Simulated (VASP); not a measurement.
Runs of VASP 6.6.1 on AlGa3N4. The structure is that of space group Pm (No. 6), or close to it. The cells are those of the table. 

| cell | gap on the mesh (eV) | pressure (GPa) | largest force (eV/Å) |
| --- | --- | --- | --- |
| a = 5.139, b = 3.163, c = 4.861 Å, 8 atoms | (b) | (c) | 2.97 |
| a = 5.139, b = 3.163, c = 5.272 Å, 8 atoms | (a) | 9.5 | 0.64 |
| a = 5.139, b = 3.163, c = 4.655 Å, 8 atoms | 3.08 | 54.6 | 5.01 |
| a = 5.139, b = 3.163, c = 5.066 Å, 8 atoms | 3.10 | 20.9 | 1.56 |

Alike in all rows: task single point; level r2SCAN; potentials or basis VASP PAW PBE potentials, release 64 (Al, Ga_d, N); no spin polarisation; k mesh 6 × 8 × 4; cutoff (eV) 520; smearing gaussian 0.05 eV.

Task: Fill in the values left out.

Result: (a) 3.03; (b) 3.11; (c) 35.6.

Caveats: the PAW data sets were made with another functional, which shifts forces and pressure a little; the stress differs along the axes, from 11 to 76 GPa (at least some runs); the stress differs along the axes, from 3 to 20 GPa (at least some runs); the stress differs along the axes, from 18 to 117 GPa (at least some runs); the stress differs along the axes, from 7 to 44 GPa (at least some runs).

A k mesh can miss the band edges, and the runs leave out spin-orbit coupling on Ga.

Timing: 4 timed runs behind this (r2SCAN single point; inputs of 8 atoms) took 4.7 to 6.8 min of wall time each, on one MPI rank of Intel Xeon 6975P-C (Granite Rapids). Launch command: `mpirun -np 1 vasp_std > vasp.out`. The hosts were shared with other jobs, which can slow a run.
